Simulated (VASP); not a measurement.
WS2, 6 atoms in the cell. It takes space group P6_3/mmc (No. 194, hexagonal). The conventional cell has a = 2.997 Å, b = 2.997 Å, c = 15.407 Å, α = 90.00°, β = 90.00°, γ = 120.00°. W (site symmetry -6m2) has 6 S at 2.38 Å and 6 W at 3.00 Å within 3.1 Å. Within 3.1 Å of S (site symmetry 3m) lie 3 W at 2.38 Å and 6 S at 3.00 Å.  This cell differs from its parent crystal: biaxial strain in the a-b plane: -6.0 %.

| Item | Value |
| --- | --- |
| Program | VASP 6.6.1 |
| Task | single point |
| Functional | PBE |
| Potentials or basis | VASP PAW PBE potentials, release 64 (W_sv, S) |
| Cutoff | 520 eV |
| k mesh | 12 × 12 × 2 |
| Occupations | gaussian, width 0.02 eV |
| Spin | no spin polarisation |
| Dipole correction | no |
| Further INCAR settings | ALGO = Normal; EDIFF = 1e-06; NBANDS = 35 |

Potentials or basis: VASP PAW PBE potentials, release 64 (W_sv, S).

Run with:

```console
$ cat potpaw_PBE.64/W_sv/POTCAR potpaw_PBE.64/S/POTCAR > POTCAR
$ mpirun -np 1 vasp_std > vasp.out
```

Hardware: 1 thread of Intel(R) Xeon(R) 6975P-C (Granite Rapids), with other jobs on the host.

Question: How long does it take, and how much memory?

Answer: Wall time 65 s on 1 thread of Intel(R) Xeon(R) 6975P-C (Granite Rapids) (shared host), peak memory 0.3 GiB. Counts: scf iterations 15, k points 38.
